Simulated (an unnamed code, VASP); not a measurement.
## Two plane-wave programs on H3Rh

Contents of INCAR:

```
SYSTEM = H3Rh
ALGO = Normal
EDIFF = 1E-7
EDIFFG = -0.04
ENCUT = 500
GGA = PE
GGA_COMPAT = .False.
IBRION = 2
ISIF = 3
ISMEAR = 0
LASPH = .True.
LCHARG = .False.
LREAL = .False.
LWAVE = .False.
NELM = 120
NELMIN = 4
NSW = 90
PREC = Accurate
SIGMA = 0.1
```

The input KPOINTS:

```
k-points
0
Gamma
  6 6 6
  0 0 0
```

The input POSCAR:

```
H3Rh
1.0
    2.8407183300      0.0000000000      0.0000000000
    0.0000000000      2.8407183300      0.0000000000
    0.0000000000      0.0000000000      2.8407183300
H Rh
3 1
Direct
    0.5000000000      0.5000000000      0.0000000000
    0.5000000000      0.0000000000      0.5000000000
    0.0000000000      0.5000000000      0.5000000000
    0.0000000000      0.0000000000      0.0000000000
```

Input for the unnamed code:

```yaml
crystal:
  lattice:
    - [2.84071833, 0.0, 0.0]
    - [0.0, 2.84071833, 0.0]
    - [0.0, 0.0, 2.84071833]
  atoms:
    - { symbol: H, position: [0.5, 0.5, 0.0] }
    - { symbol: H, position: [0.5, 0.0, 0.5] }
    - { symbol: H, position: [0.0, 0.5, 0.5] }
    - { symbol: Rh, position: [0.0, 0.0, 0.0] }
basis:
  ecutwfc: 420
kpoints:
  mp_grid: { grid: [6, 6, 6] }
hamiltonian:
  xc: pbe
scf:
  occupations: { method: gaussian, width: 0.1 }
  lower_state_search: "off"
output:
  forces: true
  stress: true
  eigenvalues: true
relax:
  adjacent_minimum: "off"
  f_tol: 0.04
  max_steps: 70
  cell: { stress_tol: 0.4 }
```

Change from the starting cell: species swapped into the Fe3Co type (P4/mmm, No. 123).

Alike in both runs: task relaxation of cell and atoms; functional PBE; k mesh 6 × 6 × 6; occupations gaussian, width 0.1 eV; no spin polarisation.

```csv
,VASP,unnamed code
version,VASP 6.6.1,unnamed code
potentials or method,"VASP PAW PBE potentials, release 64 (H, Rh_pv)","scalar-relativistic, plane waves, PAW"
plane-wave cutoff (eV),500,420
valence electrons in the cell,18,20
```

```tsv
	VASP	unnamed code	unnamed code less VASP
gap on the k mesh at the Fermi level, each at its own relaxed structure (eV)	none	none	-
relaxed volume (Å³/atom)	5.69	5.70	+0.010
relaxed length of the cell vector where the two differ most in proportion (Å)	2.834	2.835	+0.0017
```

A gap of «none» marks a metal or a gap that the smearing closes. VASP's potentials hold 18 valence electrons a cell and the unnamed code's 20, so a difference there can come from the potentials and not from the codes.

The k mesh is coarse, so the values compare programs but aren't converged.

Cost of the runs:

|  | unnamed code | VASP |
| --- | --- | --- |
| wall time | 2.6 s | not given |
| run on | 1 thread | 1 core |
| processor | Arm Neoverse V1 | Intel Xeon 8259CL |
| launch command | `dft run input.yaml --threads 1 --pin off --max-ram 2048MiB --backend cpu --events-out ev --progress --plain --runs-dir out` | `mpirun -np 1 vasp_std > vasp.out` |

Each time is that of a single run on a host shared with other jobs, which can slow it. The unnamed code's time covers its whole relaxation, of 4 steps. The unnamed code was a development build.
